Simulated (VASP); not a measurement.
# Al2Ru (I4/mmm) in VASP: notebook, part 2 of 2

VASP 6.6.1. Earlier steps stand in the parts before.

## (3) Relaxation of shape and atoms at fixed volume, PBEsol (14.50 Å³/atom)

Contents of INCAR:

```
PREC     = Accurate       # precision mode
ENCUT    = 600            # plane-wave cutoff, eV
EDIFF    = 1E-7           # SCF threshold, eV
ISMEAR   = 0              # smearing method
SIGMA    = 0.1            # smearing width, eV
LREAL    = False          # projectors in reciprocal space
LASPH    = True           # aspherical terms in the spheres
NELM     = 80             # most SCF steps
ALGO     = Fast           # electronic algorithm
ISIF     = 4              # what is computed and relaxed
LWAVE    = False          # write WAVECAR
LCHARG   = False          # write CHGCAR
GGA      = PS             # functional
IBRION   = 2              # ionic algorithm
NSW      = 50             # ionic steps
EDIFFG   = -0.01          # ionic threshold
```

Contents of KPOINTS:

```
regular mesh
0
Gamma
  18 18 18
```

Contents of POSCAR:

```
Al2Ru
1.0
   -1.5903933968      1.5903933968      4.2989858937
    1.5903933968     -1.5903933968      4.2989858937
    1.5903933968      1.5903933968     -4.2989858937
Al Ru
2 1
Direct
    0.6583889244      0.6583889244      0.0000000000
    0.3416110756      0.3416110756      0.0000000000
    0.0000000000      0.0000000000      0.0000000000
```

Potentials or basis: VASP PAW PBE potentials, release 64 (Al, Ru_pv).

The run is started by

```bash
$ cat potpaw_PBE.64/Al/POTCAR potpaw_PBE.64/Ru_pv/POTCAR > POTCAR
$ mpirun -np 1 vasp_std > vasp.out
```

OUTCAR:

```text
PREC = Accurate
   ENCUT = 600
   EDIFF = 1E-7
   ISMEAR = 0
   LREAL = False
   LASPH = True
   NELM = 80
   ISIF = 4
   GGA = PS
   IBRION = 2
   NSW = 50
   EDIFFG = -0.01

 ion  position               nearest neighbor table
   1  0.658  0.658  0.000-   3 2.63   3 2.63   3 2.63   3 2.63   2 2.72   2 2.75   2 2.75   2 2.75
                             2 2.75   3 2.94
   2  0.342  0.342  0.000-   3 2.63   3 2.63   3 2.63   3 2.63   1 2.72   1 2.75   1 2.75   1 2.75
                             1 2.75   3 2.94
   3  0.000  0.000  0.000-   1 2.63   2 2.63   1 2.63   2 2.63   1 2.63   2 2.63   2 2.63   1 2.63
                             1 2.94   2 2.94

  LATTYP: Found a body centered tetragonal cell.
 ALAT       =     3.1807867936
 C/A-ratio  =     2.7030959147

  Lattice vectors:

 A1 = (  -1.5903933968,   1.5903933968,   4.2989858937)
 A2 = (   1.5903933968,  -1.5903933968,   4.2989858937)
 A3 = (   1.5903933968,   1.5903933968,  -4.2989858937)

Analysis of symmetry for initial positions (statically):
=====================================================================
 Subroutine PRICEL returns:
 Original cell was already a primitive cell.

 Routine SETGRP: Setting up the symmetry group for a
 body centered tetragonal supercell.

 Subroutine GETGRP returns: Found 16 space group operations
 (whereof 16 operations were pure point group operations)
 out of a pool of 16 trial point group operations.

The static configuration has the point symmetry D_4h.

Analysis of symmetry for dynamics (positions and initial velocities):
=====================================================================
 Subroutine PRICEL returns:
 Original cell was already a primitive cell.

 Routine SETGRP: Setting up the symmetry group for a
 body centered tetragonal supercell.

 Subroutine GETGRP returns: Found 16 space group operations
 (whereof 16 operations were pure point group operations)
 out of a pool of 16 trial point group operations.

The dynamic configuration has the point symmetry D_4h.

 Subroutine INISYM returns: Found 16 space group operations
 (whereof 16 operations are pure point group operations),
 and found     1 'primitive' translations

----------------------------------------------------------------------------------------

                                     Primitive cell

  volume of cell :      43.4946

  direct lattice vectors                    reciprocal lattice vectors
    -1.590393397  1.590393397  4.298985894     0.000000000  0.314387623  0.116306499
     1.590393397 -1.590393397  4.298985894     0.314387623  0.000000000  0.116306499
     1.590393397  1.590393397 -4.298985894     0.314387623  0.314387623  0.000000000

  length of vectors
     4.851801936  4.851801936  4.851801936     0.335211544  0.335211544  0.444611241

  position of ions in fractional coordinates (direct lattice)
     0.658388924  0.658388924  0.000000000
     0.341611076  0.341611076  0.000000000
     0.000000000  0.000000000  0.000000000

  ion indices of the primitive-cell ions
   primitive index   ion index
                 1           1
                 2           2
                 3           3

----------------------------------------------------------------------------------------

 KPOINTS: regular mesh

Automatic generation of k-mesh.
[... 62 lines left out ...]
   LSORBIT =      F    spin-orbit coupling
   LASPH  =      T    aspherical Exc in radial PAW
   ENCUT  =  600.0 eV  44.10 Ry    6.64 a.u.   9.69  9.69  9.69*2*pi/ulx,y,z
   NELM   =     80;   NELMIN=  2; NELMDL= -5     # of ELM steps
   EDIFF  = 0.1E-06   stopping-criterion for ELM
   LREAL  =      F    real-space projection
   EDIFFG = -.1E-01   stopping-criterion for IOM
   NSW    =     50    number of steps for IOM
   IBRION =      2    ionic relax: 0-MD 1-quasi-New 2-CG
   NFREE  =      1    steps in history (QN), initial steepest desc. (CG)
   ISIF   =      4    stress and relaxation
   ISYM   =      2    0-nonsym 1-usesym 2-fastsym
   POTIM  = 0.5000    time-step for ionic-motion
   TEBEG  =    0.0;   TEEND  =   0.0 temperature during run
   PSTRESS=    0.0 pullay stress
   NELECT =      20.0000    total number of electrons
   NUPDOWN=      -1.0000    fix difference up-down
   EMIN   =  10.00;   EMAX   =-10.00  energy-range for DOS
   EFERMI =   0.00;   METHOD = LEGACY
   ISMEAR =     0;   SIGMA  =   0.10  broadening in eV -4-tet -1-fermi 0-gaus
   EFERMI_NEDOS =   21; number of points for ismear=-14 and -15
   IALGO  =     68    algorithm
   IMIX   =      4    mixing-type and parameters
     AMIX     =   0.40;   BMIX     =  1.00
     AMIX_MAG =   1.60;   BMIX_MAG =  1.00
  volume/ion in A,a.u.               =      14.50        97.84
  Fermi-wavevector in a.u.,A,eV,Ry     =   1.263591  2.387840 21.723901  1.596662
  Thomas-Fermi vector in A             =   2.396940
   LORBIT       =      0    0 simple, 1 ext, 2 COOP (PROOUT), +10 PAW based schemes
   GGA     = PS    functional components
   LHFCALC =     F    Hartree Fock is set to
   AEXX    =    0.0000 exact exchange contribution
   IVDW    =     0    specifies the selected vdW correction
   LEPSILON=     F    determine dielectric tensor
   LRPA    =     F    only Hartree local field effects (RPA)
 conjugate gradient relaxation of ions
 non-spin polarized calculation
 RMM-DIIS sequential band-by-band and
 Gauss-broadening in eV      SIGMA  =   0.10
  energy-cutoff  :      600.00
  volume of cell :       43.49
 maximum number of plane-waves:      1466
   NGX = 19   NGY = 19   NGZ = 19

--------------------------------------- Ionic step        1  -------------------------------------------

 number of electron      20.0000001 magnetization

 Free energy of the ion-electron system (eV)
  ---------------------------------------------------
  ext. energy  EPLUGINS =         0.00000000
  ---------------------------------------------------
  free energy    TOTEN  =       -20.25665560 eV

  energy without entropy =      -20.25499244  energy(sigma->0) =      -20.25582402

------------------------ aborting loop because EDIFF is reached ----------------------------------------

  FORCE on cell =-STRESS in cart. coord.  units (eV):
  Direction    XX          YY          ZZ          XY          YZ          ZX
  --------------------------------------------------------------------------------------
  -------------------------------------------------------------------------------------
  Total       -2.4878807     -2.4878807     -2.5387423      0.0000000      0.0000000      0.0000000
  in kB      -91.6442010    -91.6442010    -93.5177540      0.0000000      0.0000000      0.0000000
  external PRESSURE =     -92.2687187 kB  Pullay stress =       0.0000000 kB
[... 135 lines left out ...]
--------------------------------------- Ionic step        5  -------------------------------------------

 number of electron      20.0000001 magnetization

 Free energy of the ion-electron system (eV)
  ---------------------------------------------------
  ext. energy  EPLUGINS =         0.00000000
  ---------------------------------------------------
  free energy    TOTEN  =       -20.25719007 eV

  energy without entropy =      -20.25545849  energy(sigma->0) =      -20.25632428

 E-fermi :   9.7958     XC(G=0): -11.7583

 val. band max:        9.7768274134   @ k =  -0.2222   0.1667  -0.0000
 cond. band min:       9.7981342018   @ k =   0.5000   0.5000   0.1667
 fundamental gap:      0.0213067883
 Fermi energy:         9.7957816553

 k-point     1 :       0.0000    0.0000    0.0000
  band No.  band energies     occupation
      1     -32.7477      2.00000
      2     -32.7477      2.00000
      3     -32.6462      2.00000
      4      -0.7545      2.00000
      5       4.6308      2.00000
      6       6.2033      2.00000
      7       7.8024      2.00000
      8       7.9159      2.00000
      9       7.9159      2.00000
     10       8.8464      2.00000
     11      11.9646      0.00000
     12      14.5846      0.00000
     13      15.6202      0.00000
     14      15.6202      0.00000
[... 377 lines left out ...]
      1     -32.7922      2.00000
      2     -32.7471      2.00000
      3     -32.6415      2.00000
      4       0.1196      2.00000
      5       5.0681      2.00000
      6       6.2218      2.00000
      7       6.4982      2.00000
      8       7.8401      2.00000
      9       8.0613      2.00000
     10       8.8464      2.00000
     11      11.7882      0.00000
     12      12.6010      0.00000
     13      13.5013      0.00000
     14      14.9634      0.00000

 [... further k-points ...]

------------------------ aborting loop because EDIFF is reached ----------------------------------------

  FORCE on cell =-STRESS in cart. coord.  units (eV):
  Direction    XX          YY          ZZ          XY          YZ          ZX
  --------------------------------------------------------------------------------------
  -------------------------------------------------------------------------------------
  Total       -2.4651472     -2.4651472     -2.4728049      0.0000000      0.0000000      0.0000000
  in kB      -90.8067857    -90.8067857    -91.0888659      0.0000000      0.0000000      0.0000000
  external PRESSURE =     -90.9008124 kB  Pullay stress =       0.0000000 kB
[... 18 lines left out ...]
  FREE ENERGIE OF THE ION-ELECTRON SYSTEM (eV)
  ---------------------------------------------------
  free  energy   TOTEN  =       -20.2571900659 eV

  energy  without entropy=      -20.2554584857  energy(sigma->0) =      -20.25632428

 reached required accuracy - stopping structural energy minimisation
```

Run time: 26 min. Hardware: 1 thread of Intel Xeon Platinum 8488C (Sapphire Rapids), shared host; peak memory 0.57 GiB.

What came out:

| Property | Result |
| --- | --- |
| Free energy | -20.2572 eV |
| Energy gained by relaxing | 0.2 meV/atom |
| Ionic steps | 5 |
| Pressure after relaxing | -9.1 GPa |
| Band gap on the k mesh | zero (bands 10 and 11 overlap by 0.20 eV) |

The path:
```csv
step,energy change (eV),largest force (eV/Å),pressure (GPa),volume (Å³)
1,0.0000,0.0897,-9.23,43.49
2,-0.0004,0.0087,-9.13,43.49
3,-0.0004,0.0066,-9.14,43.49
4,-0.0005,0.0043,-9.11,43.49
5,-0.0005,0.0014,-9.09,43.49
```

Final structure:
```xyz
3
Lattice="-1.5890 1.5890 4.3064 1.5890 -1.5890 4.3064 1.5890 1.5890 -4.3064" Properties=species:S:1:pos:R:3 pbc="T T T"
Al    0.0000    0.0000    5.6641
Al    0.0000    0.0000    2.9488
Ru    0.0000    0.0000    0.0000
```

Caveat: the PAW data sets were made with another functional, which shifts forces and pressure a little.
